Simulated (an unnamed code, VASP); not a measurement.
# MoS2: VASP beside the unnamed code

Contents of INCAR:

```
SYSTEM = MoS2
ALGO = Normal
DIPOL = 0.5 0.5 0.401
EDIFF = 1E-7
ENCUT = 520
GGA = PS
IDIPOL = 3
ISIF = 2
ISMEAR = 0
IVDW = 12
LASPH = .True.
LCHARG = .False.
LDIPOL = .True.
LREAL = .False.
LWAVE = .False.
NBANDS = 64
NELM = 100
PREC = Accurate
SIGMA = 0.04
```

File KPOINTS:

```
k-points
0
Gamma
  6 6 1
  0 0 0
```

File POSCAR:

```
MoS2
1.0
    6.1640628806      0.0000000000      0.0000000000
   -3.0820314403      5.3382350841      0.0000000000
    0.0000000000      0.0000000000     22.7200000000
S Mo
8 4
Direct
    0.3333330000      0.1666670000      0.3317126884
    0.3324803510      0.6653866421      0.3316765728
    0.8326461392      0.1668171674      0.3317109285
    0.8335565738      0.6676132481      0.3316322098
    0.3343873251      0.1667948266      0.4707075512
    0.3317538049      0.6638360369      0.4704784795
    0.8322730794      0.1666975893      0.4707883527
    0.8346634540      0.6696103403      0.4696950799
    0.1657291719      0.3319129681      0.4011275599
    0.1674614421      0.8336132799      0.4009997799
    0.6670796148      0.3343001668      0.4011167977
    0.6657071203      0.8336030977      0.4010185805
```

Input for the unnamed code:

```yaml
crystal:
  lattice:
    - [6.1640628806, 0.0, 0.0]
    - [-3.0820314403, 5.3382350841, 0.0]
    - [0.0, 0.0, 22.72]
  atoms:
    - { symbol: S, position: [0.333333, 0.166667, 0.3317126884] }
    - { symbol: S, position: [0.332480351, 0.6653866421, 0.3316765728] }
    - { symbol: S, position: [0.8326461392, 0.1668171674, 0.3317109285] }
    - { symbol: S, position: [0.8335565738, 0.6676132481, 0.3316322098] }
    - { symbol: Mo, position: [0.1657291719, 0.3319129681, 0.4011275599] }
    - { symbol: Mo, position: [0.1674614421, 0.8336132799, 0.4009997799] }
    - { symbol: Mo, position: [0.6670796148, 0.3343001668, 0.4011167977] }
    - { symbol: Mo, position: [0.6657071203, 0.8336030977, 0.4010185805] }
    - { symbol: S, position: [0.3343873251, 0.1667948266, 0.4707075512] }
    - { symbol: S, position: [0.3317538049, 0.6638360369, 0.4704784795] }
    - { symbol: S, position: [0.8322730794, 0.1666975893, 0.4707883527] }
    - { symbol: S, position: [0.834663454, 0.6696103403, 0.4696950799] }
basis:
  ecutwfc: 420
kpoints:
  mp_grid: { grid: [6, 6, 1] }
hamiltonian:
  xc: pbesol
  dispersion: d3bj
  pseudopotentials: { kind: paw, paw: { folder: soft_1 } }
scf:
  occupations: { method: gaussian, width: 0.04 }
  n_extra_bands: 10
  max_iter: 160
output:
  forces: true
  eigenvalues: true
  write_density: true
  write_potential: true
  elf: true
  volumetric_format: npy
efield:
  axis: 3
  dipole_correction: true
```

Alike in both runs: task single point; functional PBEsol; dispersion D3(BJ); k mesh 6 × 6 × 1; occupations gaussian, width 0.04 eV; no spin polarisation.

|  | VASP | unnamed code |
| --- | --- | --- |
| version | VASP 6.6.1 | unnamed code |
| potentials or method | VASP PAW PBE potentials, release 64 (S, Mo_sv), cutoff 520 eV | scalar-relativistic, plane waves, PAW |
| valence electrons in the cell | 104 | 104 |

```csv
,VASP,unnamed code,unnamed code less VASP
gap on the k mesh at the Fermi level (eV),1.86,1.85,-0.003
least direct gap on the mesh (eV),1.86,1.85,-0.003
rms of the force components (eV/Å),0.054,0.054,+0.0001
```

VASP's potentials were made for PBE, not for PBEsol, and the unnamed code warns of the same on its side.

Cost of the runs:

- unnamed code: 36 s of wall time on 4 threads of an Intel Xeon Platinum 8259CL (Skylake/Cascade Lake), started by `dft run input.yaml --threads 4 --pin off --max-ram 10240MiB --backend cpu --events-out ev --progress --plain --runs-dir out`.

Each time is that of a single run on a host shared with other jobs, which can slow it. A time includes anything else that the run computed. The unnamed code was a development build. These times show the scale of the cost.
